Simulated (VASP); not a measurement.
# SiRu in VASP: notebook

Runs on SiRu. Level: PBE. Tasks: single point.

Everything below comes from runs of VASP 6.6.1. Logs are shortened: lines on timing, memory, paths and dates and some standing lists are left out, and cuts for length are marked.

### Step 1. The cell of the first run

The typed cell holds 2 atoms: a = 2.938 Å, b = 2.938 Å, c = 2.938 Å, α = 90.00°, β = 90.00°, γ = 90.00°.

The cell was built from a structure type or drawn by symmetry, and may not be a known phase.

### Step 2. Single point, PBE

INCAR reads:

```
ALGO = Normal
EDIFF = 1E-6
ENCUT = 500
GGA = PE
GGA_COMPAT = False
ISIF = 2
ISMEAR = 0
LASPH = True
LCHARG = False
LREAL = False
LWAVE = False
NBANDS = 16
NELM = 120
PREC = Accurate
SIGMA = 0.1
```

KPOINTS reads:

```
k-points
0
Gamma
  6 6 6
```

POSCAR reads:

```
SiRu
1.0
    2.0773113050     -2.0773842978      0.0000000000
    2.0773113050      2.0773842978      0.0000000000
    0.0000000000      0.0000000000      2.9378817927
Si Ru
1 1
Direct
    0.0000000000      0.0000000000      0.0000000000
    0.5000000000      0.5000000000      0.5000000000
```

Potentials or basis: VASP PAW PBE potentials, release 64 (Si, Ru_pv).

Launch:

```
$ cat potpaw_PBE.64/Si/POTCAR potpaw_PBE.64/Ru_pv/POTCAR > POTCAR
$ mpirun -np 1 vasp_std > vasp.out
```

OUTCAR:

```text
EDIFF = 1E-6
   ENCUT = 500
   GGA = PE
   ISIF = 2
   ISMEAR = 0
   LASPH = True
   LREAL = False
   NELM = 120
   PREC = Accurate

 ion  position               nearest neighbor table
   1  0.000  0.000  0.000-   2 2.54   2 2.54   2 2.54   2 2.54   2 2.54   2 2.54   2 2.54   2 2.54

   2  0.500  0.500  0.500-   1 2.54   1 2.54   1 2.54   1 2.54   1 2.54   1 2.54   1 2.54   1 2.54

  LATTYP: Found a base centered orthorhombic cell.
 ALAT       =     4.1546226100
 B/A-ratio  =     1.0000351381
 C/A-ratio  =     0.7071356579

  Lattice vectors:

 A1 = (   2.0773113050,  -2.0773842978,   0.0000000000)
 A2 = (   2.0773113050,   2.0773842978,   0.0000000000)
 A3 = (   0.0000000000,   0.0000000000,   2.9378817927)

Analysis of symmetry for initial positions (statically):
=====================================================================
 Subroutine PRICEL returns:
 Original cell was already a primitive cell.

 Routine SETGRP: Setting up the symmetry group for a
 base centered orthorhombic supercell.

 Subroutine GETGRP returns: Found  8 space group operations
 (whereof  8 operations were pure point group operations)
 out of a pool of  8 trial point group operations.

The static configuration has the point symmetry D_2h.

Analysis of symmetry for dynamics (positions and initial velocities):
=====================================================================
 Subroutine PRICEL returns:
 Original cell was already a primitive cell.

 Routine SETGRP: Setting up the symmetry group for a
 base centered orthorhombic supercell.

 Subroutine GETGRP returns: Found  8 space group operations
 (whereof  8 operations were pure point group operations)
 out of a pool of  8 trial point group operations.

The dynamic configuration has the point symmetry D_2h.

 Subroutine INISYM returns: Found  8 space group operations
 (whereof  8 operations are pure point group operations),
 and found     1 'primitive' translations

----------------------------------------------------------------------------------------

                                     Primitive cell

  volume of cell :      25.3561

  direct lattice vectors                    reciprocal lattice vectors
     2.077311305 -2.077384298  0.000000000     0.240695749 -0.240687291  0.000000000
     2.077311305  2.077384298  0.000000000     0.240695749  0.240687291  0.000000000
     0.000000000  0.000000000  2.937881793     0.000000000  0.000000000  0.340381292
[... 76 lines left out ...]
   ISTART =      0    job   : 0-new  1-cont  2-samecut
   ICHARG =      2    charge: 1-file 2-atom 10-const
   ISPIN  =      1    spin polarized calculation?
   LNONCOLLINEAR =      F non collinear calculations
   LSORBIT =      F    spin-orbit coupling
   LASPH  =      T    aspherical Exc in radial PAW
   ENCUT  =  500.0 eV  36.75 Ry    6.06 a.u.   5.36  5.36  5.36*2*pi/ulx,y,z
   NELM   =    120;   NELMIN=  2; NELMDL= -5     # of ELM steps
   EDIFF  = 0.1E-05   stopping-criterion for ELM
   LREAL  =      F    real-space projection
[... 7 lines left out ...]
   TEBEG  =    0.0;   TEEND  =   0.0 temperature during run
   PSTRESS=    0.0 pullay stress
   NELECT =      18.0000    total number of electrons
   NUPDOWN=      -1.0000    fix difference up-down
   EMIN   =  10.00;   EMAX   =-10.00  energy-range for DOS
   EFERMI =   0.00;   METHOD = LEGACY
   ISMEAR =     0;   SIGMA  =   0.10  broadening in eV -4-tet -1-fermi 0-gaus
   EFERMI_NEDOS =   21; number of points for ismear=-14 and -15
   IALGO  =     38    algorithm
   IMIX   =      4    mixing-type and parameters
     AMIX     =   0.40;   BMIX     =  1.00
     AMIX_MAG =   1.60;   BMIX_MAG =  1.00
  volume/ion in A,a.u.               =      12.68        85.56
  Fermi-wavevector in a.u.,A,eV,Ry     =   1.460399  2.759753 29.018018  2.132764
  Thomas-Fermi vector in A             =   2.576853
   LORBIT       =      0    0 simple, 1 ext, 2 COOP (PROOUT), +10 PAW based schemes
   GGA     = PE    functional components
   LHFCALC =     F    Hartree Fock is set to
   AEXX    =    0.0000 exact exchange contribution
   IVDW    =     0    specifies the selected vdW correction
   LEPSILON=     F    determine dielectric tensor
   LRPA    =     F    only Hartree local field effects (RPA)
 non-spin polarized calculation
 Gauss-broadening in eV      SIGMA  =   0.10
  energy-cutoff  :      500.00
  volume of cell :       25.36
 maximum number of plane-waves:       656
 NGX is ok and might be reduce to    24
   NGX = 11   NGY = 11   NGZ = 11

 number of electron      18.0000001 magnetization

 Free energy of the ion-electron system (eV)
  ---------------------------------------------------
  ext. energy  EPLUGINS =         0.00000000
  ---------------------------------------------------
  free energy    TOTEN  =       -15.92328030 eV

  energy without entropy =      -15.91939358  energy(sigma->0) =      -15.92133694

 E-fermi :  13.5375     XC(G=0): -13.1304

 val. band max:       13.5163384818   @ k =   0.5000   0.3333   0.3333
 cond. band min:      13.6616646535   @ k =  -0.3333   0.3333   0.3333
 fundamental gap:      0.1453261717
 Fermi energy:        13.5374625739

 k-point     1 :       0.0000    0.0000    0.0000
  band No.  band energies     occupation
      1     -29.8181      2.00000
      2     -29.8181      2.00000
      3     -29.8180      2.00000
      4       0.0496      2.00000
      5       8.0660      2.00000
      6       8.0660      2.00000
[... 433 lines left out ...]
      3     -29.8387      2.00000
      4       4.0767      2.00000
      5       7.0866      2.00000
      6       7.8578      2.00000
[... 8 lines left out ...]
     15      24.0272      0.00000
     16      24.1356      0.00000

 [... further k-points ...]

------------------------ aborting loop because EDIFF is reached ----------------------------------------

  FORCE on cell =-STRESS in cart. coord.  units (eV):
  Direction    XX          YY          ZZ          XY          YZ          ZX
  --------------------------------------------------------------------------------------
  -------------------------------------------------------------------------------------
  Total        0.0007746     -0.0002196     -0.0010109      0.0000000      0.0000000      0.0000000
  in kB        0.0489453     -0.0138742     -0.0638761      0.0000000      0.0000000      0.0000000
  external PRESSURE =      -0.0096017 kB  Pullay stress =       0.0000000 kB

 VOLUME and BASIS-vectors are now :
 -----------------------------------------------------------------------------
  energy-cutoff  :      500.00
  volume of cell :       25.36
      direct lattice vectors                 reciprocal lattice vectors
     2.077311305 -2.077384298  0.000000000     0.240695749 -0.240687291  0.000000000
     2.077311305  2.077384298  0.000000000     0.240695749  0.240687291  0.000000000
     0.000000000  0.000000000  2.937881793     0.000000000  0.000000000  0.340381292

 POSITION                                       TOTAL-FORCE (eV/Angst)
 -----------------------------------------------------------------------------------
      0.00000      0.00000      0.00000        -0.000000      0.000000      0.000000
      2.07731      0.00000      1.46894         0.000000     -0.000000      0.000000
 -----------------------------------------------------------------------------------
    total drift:                               -0.000000     -0.000000     -0.000000

  FREE ENERGIE OF THE ION-ELECTRON SYSTEM (eV)
  ---------------------------------------------------
  free  energy   TOTEN  =       -15.9232803011 eV

  energy  without entropy=      -15.9193935805  energy(sigma->0) =      -15.92133694
```

OSZICAR:

```text
N       E                     dE             d eps       ncg     rms          rms(c)
DAV:   1     0.120813466772E+03    0.12081E+03   -0.10236E+04  1688   0.107E+03
DAV:   2    -0.146262696334E+02   -0.13544E+03   -0.13010E+03  2056   0.308E+02
DAV:   3    -0.166427207138E+02   -0.20165E+01   -0.20118E+01  1952   0.386E+01
DAV:   4    -0.166551263459E+02   -0.12406E-01   -0.12396E-01  2240   0.312E+00
DAV:   5    -0.166552992041E+02   -0.17286E-03   -0.17284E-03  1968   0.303E-01    0.160E+01
DAV:   6    -0.160415049553E+02    0.61379E+00   -0.27233E+00  1792   0.178E+01    0.395E+00
DAV:   7    -0.159470028497E+02    0.94502E-01   -0.33856E-01  1752   0.618E+00    0.362E+00
DAV:   8    -0.159236402649E+02    0.23363E-01   -0.54925E-02  1928   0.226E+00    0.325E-01
DAV:   9    -0.159232822139E+02    0.35805E-03   -0.16504E-03  2040   0.370E-01    0.221E-01
DAV:  10    -0.159232908916E+02   -0.86778E-05   -0.22204E-04  1888   0.158E-01    0.235E-02
DAV:  11    -0.159232813707E+02    0.95210E-05   -0.24281E-05  1928   0.559E-02    0.100E-02
DAV:  12    -0.159232803256E+02    0.10451E-05   -0.33995E-07  1400   0.591E-03    0.189E-03
DAV:  13    -0.159232803011E+02    0.24495E-07   -0.31028E-08  1240   0.165E-03
   1 F= -.15923280E+02 E0= -.15921337E+02  d E =-.388672E-02
```

stdout:

```text
POSCAR found type information on POSCAR SiRu
 POSCAR found :  2 types and       2 ions
 scaLAPACK will be used
 LDA part: xc-table for (Slater+PW92), standard interpolation
 POSCAR, INCAR and KPOINTS ok, starting setup
 FFT: planning ... GRIDC
 FFT: planning ... GRID_SOFT
 FFT: planning ... GRID
 WAVECAR not read
 entering main loop
```

Wall time 16 s (1 thread of Intel Xeon Platinum 8259CL at 2.50GHz (Skylake/Cascade Lake), shared host); peak memory 0.15 GiB.

What came out:

```yaml
Free_energy: -15.9233 eV
Pressure: 0.0 GPa
Band_gap_on_the_k_mesh: zero (bands 9 and 10 overlap by 0.26 eV)
```

### Step 3. Single point, PBE, collinear spin, ferromagnetic start

INCAR reads:

```
SYSTEM = SiRu
PREC = Accurate
ENCUT = 500
EDIFF = 1E-6
ISMEAR = 0
SIGMA = 0.1
LREAL = .FALSE.
LASPH = .TRUE.
NELM = 200
ALGO = Normal
ISIF = 2
LWAVE = .FALSE.
LCHARG = .FALSE.
ISPIN = 2
MAGMOM = 0 1
LORBIT = 11
LMAXMIX = 4
GGA = PE
NBANDS = 20
GGA_COMPAT = .FALSE.
```

KPOINTS reads:

```
regular mesh
0
G
  6 6 6
  0 0 0
```

POSCAR reads:

```
SiRu
1.0
    2.9378362208      0.0000000000      0.0000000000
    0.0000000000      2.9378362208      0.0000000000
    0.0000000000      0.0000000000      2.9378362208
Si Ru
1 1
Direct
    0.0000000000      0.0000000000      0.0000000000
    0.5000000000      0.5000000000      0.5000000000
```

Potentials or basis: VASP PAW PBE potentials, release 64 (Si, Ru_pv).

Launch:

```
$ cat potpaw_PBE.64/Si/POTCAR potpaw_PBE.64/Ru_pv/POTCAR > POTCAR
$ mpirun -np 1 vasp_std > vasp.out
```

Run time: 14 s. Hardware: 1 thread of Intel Xeon Platinum 8259CL at 2.50GHz (Skylake/Cascade Lake), shared host; peak memory 0.15 GiB.

The run converged. Its results:

| Item | Value |
| --- | --- |
| Free energy | -15.9233 eV |
| Pressure | 0.0 GPa |
| Band gap on the k mesh | zero (filled and empty bands overlap) |
| Net moment | 0.00 μB per cell |
| Valence electrons inside the program's atomic spheres | Si 1.56; Ru 12.84 |

Levels at points of the mesh, in eV from the Fermi level:
Spin up:
```tsv
k point	band 7	band 8	band 9	band 10	band 11	band 12
(0.00, 0.00, 0.00)	-1.39	-1.39	-1.39	2.14	2.14	2.14
(0.50, 0.00, 0.00)	-3.74	-3.74	-1.07	0.62	5.04	8.21
(0.50, 0.50, 0.00)	-4.64	-2.91	-2.91	0.14	2.64	3.86
(0.50, 0.50, 0.50)	-3.73	0.24	0.24	2.32	2.32	2.32
```
Spin down:
```csv
k point,band 5,band 6,band 7,band 8,band 9,band 10,band 11,band 12,band 13,band 14
"(0.00, 0.00, 0.00)",-5.47,-5.47,-1.39,-1.39,-1.39,2.14,2.14,2.14,8.87,8.87
"(0.50, 0.00, 0.00)",-8.63,-4.52,-3.74,-3.74,-1.07,0.62,5.04,8.21,8.21,8.90
"(0.50, 0.50, 0.00)",-4.91,-4.64,-4.64,-2.91,-2.91,0.14,2.64,3.86,5.41,10.49
"(0.50, 0.50, 0.50)",-7.41,-7.41,-3.73,0.24,0.24,2.32,2.32,2.32,5.78,5.78
```

Caveat: an empty level that is flat over the whole mesh marks a ghost state of the potentials, not a band.

### Step 4. Single point, PBE

INCAR reads:

```
SYSTEM = SiRu
PREC     = Accurate       ! precision mode
ENCUT    = 500            ! plane-wave cutoff, eV
EDIFF    = 1E-6           ! SCF threshold, eV
ISMEAR   = 0              ! smearing method
SIGMA    = 0.1            ! smearing width, eV
LREAL    = .FALSE.        ! projectors in reciprocal space
LASPH    = .TRUE.         ! aspherical terms in the spheres
NELM     = 120            ! most SCF steps
ALGO     = Normal         ! electronic algorithm
ISIF     = 2              ! what is computed and relaxed
LWAVE    = .FALSE.        ! write WAVECAR
LCHARG   = .TRUE.         ! write CHGCAR
GGA      = PE             ! functional
LELF     = .TRUE.         ! ELF
LVHAR    = .TRUE.       
NBANDS   = 16             ! bands
GGA_COMPAT= .FALSE.
```

KPOINTS reads:

```
regular mesh
0
G
  18 18 18
  0 0 0
```

POSCAR reads:

```
SiRu
1.0
    2.9365182557      0.0000000000      0.0000000000
    0.0000000000      2.9365182557      0.0000000000
    0.0000000000      0.0000000000      2.9365182557
Si Ru
1 1
Direct
    0.0000000000      0.0000000000      0.0000000000
    0.5000000000      0.5000000000      0.5000000000
```

Launch:

```
$ cat potpaw_PBE.64/Si/POTCAR potpaw_PBE.64/Ru_pv/POTCAR > POTCAR
$ mpirun -np 1 vasp_std > vasp.out
```

Wall time 42 s (1 thread of Intel Xeon Platinum 8259CL at 2.50GHz (Skylake/Cascade Lake), shared host); peak memory 0.2 GiB.

It converged, with:

```yaml
Free_energy: -15.9114 eV
Pressure: 0.0 GPa
Band_gap_on_the_k_mesh: zero (bands 9 and 10 overlap by 1.19 eV)
```

Levels at points of the mesh, in eV from the Fermi level:
```tsv
k point	band 5	band 6	band 7	band 8	band 9	band 10	band 11	band 12	band 13	band 14
(0.00, 0.00, 0.00)	-5.08	-5.08	-0.98	-0.98	-0.98	2.50	2.50	2.50	9.24	9.24
(0.50, 0.00, 0.00)	-8.26	-4.13	-3.36	-3.36	-0.66	1.03	5.40	8.58	8.58	9.27
(0.50, 0.50, 0.00)	-4.52	-4.28	-4.28	-2.52	-2.52	0.55	3.04	4.26	5.77	10.92
(0.50, 0.50, 0.50)	-7.04	-7.04	-3.38	0.65	0.65	2.70	2.70	2.70	6.18	6.18
```

### Step 5. Summary

| spin | cell | k mesh | gap on the mesh (eV) | pressure (GPa) |
| --- | --- | --- | --- | --- |
| off | a = 2.938 Å, 2 atoms | 6 × 6 × 6 | none | 0.0 |
| collinear, ferromagnetic start | a = 2.938 Å, 2 atoms | 6 × 6 × 6 | none | 0.0 |
| off | a = 2.937 Å, 2 atoms | 18 × 18 × 18 | none | 0.0 |

Alike in all rows: task single point; level PBE; potentials or basis VASP PAW PBE potentials, release 64 (Si, Ru_pv); cutoff (eV) 500; smearing gaussian 0.1 eV.

Caveats: an empty level that is flat over the whole mesh marks a ghost state of the potentials, not a band (at least some runs).

Total energies depend on the potentials used, so only differences within one code and one set of settings carry meaning.
